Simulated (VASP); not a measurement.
# MgNb2O5 (P4/mmm) in VASP: single point with PBE

Aim: the single point of MgNb2O5 with PBE.

Everything below comes from runs of VASP 6.6.1. Logs are shortened: lines on timing, memory, paths and dates and some standing lists are left out, and cuts for length are marked.

## Step 1: The cell of the first run

The structure is tetragonal, space group P4/mmm (No. 123). The conventional cell has a = 5.066 Å, b = 5.066 Å, c = 3.285 Å, α = 90.00°, β = 90.00°, γ = 90.00°. Mg (site symmetry 4/mmm) has 6 O at 1.64 to 1.93 Å within 2.2 Å. Within 3.3 Å of Nb (site symmetry mmm) lie 10 O at 2.43 to 2.53 Å and 4 Mg at 3.02 Å and 2 Nb at 3.28 Å. O (site symmetry 4/mmm) has 2 Mg at 1.64 Å within 2.2 Å. Within 2.6 Å of O (site symmetry m2m) lie 1 Mg at 1.93 Å and 4 O at 2.33 to 2.54 Å and 4 Nb at 2.43 Å.

The cell was generated, and may not be a known phase.

## Step 2: Single point, PBE

File INCAR:

```
PREC = Accurate
ENCUT = 600
EDIFF = 1E-6
ISMEAR = 0
SIGMA = 0.15
LREAL = F
LASPH = T
NELM = 120
ALGO = Normal
ISIF = 2
LWAVE = F
LCHARG = F
GGA = PE
NBANDS = 39
GGA_COMPAT = F
```

File KPOINTS:

```
Automatic mesh
0
Gamma
  3 3 3
```

File POSCAR:

```
MgNb2O5
1.0
    5.0662733021      0.0000000000      0.0000000000
    0.0000000000      5.0662733021      0.0000000000
    0.0000000000      0.0000000000      3.2845411504
Mg Nb O
1 2 5
Direct
    0.0000000000      0.0000000000      0.0000000000
    0.0000000000      0.5000000000      0.5000000000
    0.5000000000      0.0000000000      0.5000000000
    0.0000000000      0.0000000000      0.5000000000
    0.7303325050      0.7303325050      0.0000000000
    0.2696674950      0.7303325050      0.0000000000
    0.2696674950      0.2696674950      0.0000000000
    0.7303325050      0.2696674950      0.0000000000
```

Potentials or basis: VASP PAW PBE potentials, release 64 (Mg, Nb_sv, O).

Run with:

```sh
> cat potpaw_PBE.64/Mg/POTCAR potpaw_PBE.64/Nb_sv/POTCAR potpaw_PBE.64/O/POTCAR > POTCAR
> mpirun -np 1 vasp_std > vasp.out
```

OUTCAR:

```text
PREC = Accurate
   ENCUT = 600
   EDIFF = 1E-6
   ISMEAR = 0
   LREAL = F
   LASPH = T
   NELM = 120
   ISIF = 2
   GGA = PE

 ion  position               nearest neighbor table
   1  0.000  0.000  0.000-   4 1.64   4 1.64   6 1.93   7 1.93   8 1.93   5 1.93   2 3.02   2 3.02
                             3 3.02   3 3.02   2 3.02   2 3.02   3 3.02   3 3.02
   2  0.000  0.500  0.500-   5 2.43   6 2.43   7 2.43   8 2.43   5 2.43   6 2.43   7 2.43   8 2.43
                             1 3.02   1 3.02   1 3.02   1 3.02
   3  0.500  0.000  0.500-   5 2.43   6 2.43   7 2.43   8 2.43   5 2.43   6 2.43   7 2.43   8 2.43
                             1 3.02   1 3.02   1 3.02   1 3.02
   4  0.000  0.000  0.500-   1 1.64   1 1.64
   5  0.730  0.730  0.000-   1 1.93   2 2.43   3 2.43   2 2.43   3 2.43
   6  0.270  0.730  0.000-   1 1.93   2 2.43   3 2.43   2 2.43   3 2.43
   7  0.270  0.270  0.000-   1 1.93   2 2.43   3 2.43   2 2.43   3 2.43
   8  0.730  0.270  0.000-   1 1.93   2 2.43   3 2.43   2 2.43   3 2.43

  LATTYP: Found a simple tetragonal cell.
 ALAT       =     5.0662733021
 C/A-ratio  =     0.6483150345

  Lattice vectors:

 A1 = (   5.0662733021,   0.0000000000,   0.0000000000)
 A2 = (   0.0000000000,   5.0662733021,   0.0000000000)
 A3 = (   0.0000000000,   0.0000000000,   3.2845411504)

Analysis of symmetry for initial positions (statically):
=====================================================================
 Subroutine PRICEL returns:
 Original cell was already a primitive cell.

 Routine SETGRP: Setting up the symmetry group for a
 simple tetragonal supercell.

 Subroutine GETGRP returns: Found 16 space group operations
 (whereof 16 operations were pure point group operations)
 out of a pool of 16 trial point group operations.

The static configuration has the point symmetry D_4h.

Analysis of symmetry for dynamics (positions and initial velocities):
=====================================================================
 Subroutine PRICEL returns:
 Original cell was already a primitive cell.

 Routine SETGRP: Setting up the symmetry group for a
 simple tetragonal supercell.

 Subroutine GETGRP returns: Found 16 space group operations
 (whereof 16 operations were pure point group operations)
 out of a pool of 16 trial point group operations.

The dynamic configuration has the point symmetry D_4h.

 Subroutine INISYM returns: Found 16 space group operations
 (whereof 16 operations are pure point group operations),
 and found     1 'primitive' translations

----------------------------------------------------------------------------------------

                                     Primitive cell

  volume of cell :      84.3047

  direct lattice vectors                    reciprocal lattice vectors
     5.066273302  0.000000000  0.000000000     0.197383745  0.000000000  0.000000000
     0.000000000  5.066273302  0.000000000     0.000000000  0.197383745  0.000000000
     0.000000000  0.000000000  3.284541150     0.000000000  0.000000000  0.304456530

  length of vectors
     5.066273302  5.066273302  3.284541150     0.197383745  0.197383745  0.304456530

  position of ions in fractional coordinates (direct lattice)
     0.000000000  0.000000000  0.000000000
     0.000000000  0.500000000  0.500000000
     0.500000000  0.000000000  0.500000000
     0.000000000  0.000000000  0.500000000
     0.730332505  0.730332505  0.000000000
     0.269667495  0.730332505  0.000000000
     0.269667495  0.269667495  0.000000000
     0.730332505  0.269667495  0.000000000

  ion indices of the primitive-cell ions
   primitive index   ion index
                 1           1
                 2           2
                 3           3
                 4           4
                 5           5
                 6           6
                 7           7
                 8           8

----------------------------------------------------------------------------------------

 KPOINTS: Automatic mesh

Automatic generation of k-mesh.
 Grid dimensions read from file:
 generate k-points for:    3    3    3

 Generating k-lattice:

  Cartesian coordinates                     Fractional coordinates (reciprocal lattice)
     0.065794582  0.000000000  0.000000000     0.333333333  0.000000000  0.000000000
     0.000000000  0.065794582  0.000000000     0.000000000  0.333333333  0.000000000
     0.000000000  0.000000000  0.101485510     0.000000000  0.000000000  0.333333333

  Length of vectors
     0.065794582  0.065794582  0.101485510

  Shift w.r.t. Gamma in fractional coordinates (k-lattice)
     0.000000000  0.000000000  0.000000000

 Subroutine IBZKPT returns following result:
 ===========================================

 Found      6 irreducible k-points:

 Following reciprocal coordinates:
            Coordinates               Weight
  0.000000  0.000000  0.000000      1.000000
  0.333333  0.000000  0.000000      4.000000
  0.333333  0.333333  0.000000      4.000000
  0.000000  0.000000  0.333333      2.000000
  0.333333  0.000000  0.333333      8.000000
  0.333333  0.333333  0.333333      8.000000
   k-points           NKPTS =      6   k-points in BZ     NKDIM =      6   number of bands    NBANDS=     39
   number of dos      NEDOS =    301   number of ions     NIONS =      8
   total plane-waves  NPLWV =  44800
   dimension x,y,z NGX =    40 NGY =   40 NGZ =   28
   dimension x,y,z NGXF=    80 NGYF=   80 NGZF=   56
   ions per type =               1   2   5
   NGX,Y,Z   is equivalent  to a cutoff of  13.13, 13.13, 14.17 a.u.
   NGXF,Y,Z  is equivalent  to a cutoff of  26.25, 26.25, 28.34 a.u.
 SYSTEM =  unknown system
   PREC   = accura    normal or accurate (medium, high low for compatibility)
   ISTART =      0    job   : 0-new  1-cont  2-samecut
   ICHARG =      2    charge: 1-file 2-atom 10-const
   ISPIN  =      1    spin polarized calculation?
   LNONCOLLINEAR =      F non collinear calculations
   LSORBIT =      F    spin-orbit coupling
   LASPH  =      T    aspherical Exc in radial PAW
   ENCUT  =  600.0 eV  44.10 Ry    6.64 a.u.  10.12 10.12  6.56*2*pi/ulx,y,z
   NELM   =    120;   NELMIN=  2; NELMDL= -5     # of ELM steps
   EDIFF  = 0.1E-05   stopping-criterion for ELM
   LREAL  =      F    real-space projection
   EDIFFG = 0.1E-04   stopping-criterion for IOM
   NSW    =      0    number of steps for IOM
   IBRION =     -1    ionic relax: 0-MD 1-quasi-New 2-CG
   NFREE  =      0    steps in history (QN), initial steepest desc. (CG)
   ISIF   =      2    stress and relaxation
   ISYM   =      2    0-nonsym 1-usesym 2-fastsym
   POTIM  = 0.5000    time-step for ionic-motion
   TEBEG  =    0.0;   TEEND  =   0.0 temperature during run
   PSTRESS=    0.0 pullay stress
   NELECT =      58.0000    total number of electrons
   NUPDOWN=      -1.0000    fix difference up-down
   EMIN   =  10.00;   EMAX   =-10.00  energy-range for DOS
   EFERMI =   0.00;   METHOD = LEGACY
   ISMEAR =     0;   SIGMA  =   0.15  broadening in eV -4-tet -1-fermi 0-gaus
   EFERMI_NEDOS =   21; number of points for ismear=-14 and -15
   IALGO  =     38    algorithm
   IMIX   =      4    mixing-type and parameters
     AMIX     =   0.40;   BMIX     =  1.00
     AMIX_MAG =   1.60;   BMIX_MAG =  1.00
  volume/ion in A,a.u.               =      10.54        71.11
  Fermi-wavevector in a.u.,A,eV,Ry     =   1.445219  2.731067 28.417898  2.088657
  Thomas-Fermi vector in A             =   2.563425
   LORBIT       =      0    0 simple, 1 ext, 2 COOP (PROOUT), +10 PAW based schemes
   GGA     = PE    functional components
   LHFCALC =     F    Hartree Fock is set to
   AEXX    =    0.0000 exact exchange contribution
   IVDW    =     0    specifies the selected vdW correction
   LEPSILON=     F    determine dielectric tensor
   LRPA    =     F    only Hartree local field effects (RPA)
 non-spin polarized calculation
 Gauss-broadening in eV      SIGMA  =   0.15
  energy-cutoff  :      600.00
  volume of cell :       84.30
 maximum number of plane-waves:      2834
   NGX = 21   NGY = 21   NGZ = 13

 number of electron      58.0000003 magnetization

 Free energy of the ion-electron system (eV)
  ---------------------------------------------------
  ext. energy  EPLUGINS =         0.00000000
  ---------------------------------------------------
  free energy    TOTEN  =       -55.81626302 eV

  energy without entropy =      -55.71716420  energy(sigma->0) =      -55.76671361

 E-fermi :   7.9346     XC(G=0): -11.8795

 val. band max:        7.9132389851   @ k =   0.3333   0.0000   0.0000
 cond. band min:       7.9492796357   @ k =   0.3333   0.0000   0.3333
 fundamental gap:      0.0360406506
 Fermi energy:         7.9346440954

 k-point     1 :       0.0000    0.0000    0.0000
  band No.  band energies     occupation
      1     -49.4139      2.00000
      2     -49.4019      2.00000
      3     -25.3790      2.00000
      4     -25.3790      2.00000
      5     -25.2618      2.00000
      6     -25.2618      2.00000
[... 31 lines left out ...]
     38      10.9252      0.00000
     39      10.9720      0.00000

 k-point     2 :       0.3333    0.0000    0.0000
  band No.  band energies     occupation
      1     -49.4108      2.00000
      2     -49.4048      2.00000
      3     -25.3596      2.00000
      4     -25.3546      2.00000
      5     -25.2884      2.00000
      6     -25.2863      2.00000
[... 31 lines left out ...]
     38      10.3815      0.00000
     39      12.2994      0.00000

 k-point     3 :       0.3333    0.3333    0.0000
  band No.  band energies     occupation
      1     -49.4093      2.00000
      2     -49.4063      2.00000
      3     -25.4051      2.00000
      4     -25.3451      2.00000
      5     -25.2952      2.00000
      6     -25.2491      2.00000
[... 31 lines left out ...]
     38      10.9712      0.00000
     39      13.0669      0.00000

 k-point     4 :       0.0000    0.0000    0.3333
  band No.  band energies     occupation
      1     -49.3996      2.00000
      2     -49.3881      2.00000
      3     -25.4232      2.00000
      4     -25.3737      2.00000
      5     -25.3439      2.00000
      6     -25.3439      2.00000
[... 31 lines left out ...]
     38      10.5717      0.00000
     39      13.9807      0.00000

 k-point     5 :       0.3333    0.0000    0.3333
  band No.  band energies     occupation
      1     -49.3967      2.00000
      2     -49.3909      2.00000
      3     -25.4107      2.00000
      4     -25.3862      2.00000
      5     -25.3269      2.00000
      6     -25.3236      2.00000
[... 31 lines left out ...]
     38      10.9209      0.00000
     39      14.8480      0.00000

 k-point     6 :       0.3333    0.3333    0.3333
  band No.  band energies     occupation
      1     -49.3952      2.00000
      2     -49.3924      2.00000
      3     -25.4042      2.00000
      4     -25.3917      2.00000
      5     -25.3685      2.00000
      6     -25.3091      2.00000
[... 31 lines left out ...]
     38      10.6495      0.00000
     39      14.9792      0.00000

------------------------ aborting loop because EDIFF is reached ----------------------------------------

  FORCE on cell =-STRESS in cart. coord.  units (eV):
  Direction    XX          YY          ZZ          XY          YZ          ZX
  --------------------------------------------------------------------------------------
  -------------------------------------------------------------------------------------
  Total       -0.1546556     -0.1546556      0.5683460      0.0000000      0.0000000     -0.0000000
  in kB       -2.9391665     -2.9391665     10.8011872      0.0000000      0.0000000     -0.0000000
  external PRESSURE =       1.6409514 kB  Pullay stress =       0.0000000 kB

 VOLUME and BASIS-vectors are now :
 -----------------------------------------------------------------------------
  energy-cutoff  :      600.00
  volume of cell :       84.30
      direct lattice vectors                 reciprocal lattice vectors
     5.066273302  0.000000000  0.000000000     0.197383745  0.000000000  0.000000000
     0.000000000  5.066273302  0.000000000     0.000000000  0.197383745  0.000000000
     0.000000000  0.000000000  3.284541150     0.000000000  0.000000000  0.304456530

 POSITION                                       TOTAL-FORCE (eV/Angst)
 -----------------------------------------------------------------------------------
      0.00000      0.00000      0.00000        -0.000000     -0.000000     -0.000000
      0.00000      2.53314      1.64227        -0.000000     -0.000000     -0.000000
      2.53314      0.00000      1.64227        -0.000000     -0.000000     -0.000000
      0.00000      0.00000      1.64227        -0.000000     -0.000000     -0.000000
      3.70006      3.70006      0.00000        -0.005997     -0.005997      0.000000
      1.36621      3.70006      0.00000         0.005997     -0.005997      0.000000
      1.36621      1.36621      0.00000         0.005997      0.005997     -0.000000
      3.70006      1.36621      0.00000        -0.005997      0.005997     -0.000000
 -----------------------------------------------------------------------------------
    total drift:                                0.000000      0.000000     -0.000000

  FREE ENERGIE OF THE ION-ELECTRON SYSTEM (eV)
  ---------------------------------------------------
  free  energy   TOTEN  =       -55.8162630218 eV

  energy  without entropy=      -55.7171642044  energy(sigma->0) =      -55.76671361
```

Wall time 44 s (1 thread of Intel Xeon 8481C, shared host); peak memory 0.21 GiB.

Results:

```yaml
Free_energy: -55.8163 eV
Pressure: 0.2 GPa
Largest_force: 0.008 eV/Å
Band_gap_on_the_k_mesh: zero (bands 29 and 30 overlap by 0.95 eV)
```

Forces in eV/Å, atoms in the order of the input:
```
Mg   0.000  0.000  0.000
Nb   0.000  0.000  0.000
Nb   0.000  0.000  0.000
O    0.000  0.000  0.000
O   -0.006 -0.006  0.000
O    0.006 -0.006  0.000
O    0.006  0.006  0.000
O   -0.006  0.006  0.000
```

Levels at points of the mesh, in eV from the Fermi level:
| k point | band 25 | band 26 | band 27 | band 28 | band 29 | band 30 | band 31 | band 32 | band 33 | band 34 |
| --- | --- | --- | --- | --- | --- | --- | --- | --- | --- | --- |
| (0.00, 0.00, 0.00) | -2.40 | -2.19 | -1.14 | -1.14 | -1.06 | -0.63 | -0.19 | 0.06 | 0.06 | 0.35 |

Caveat: the k points lie up to 0.64 Å⁻¹ apart, too coarse for converged energies and pressures of a metal.

The gap in the log of VASP goes by the Fermi energy; the results here count the filled bands.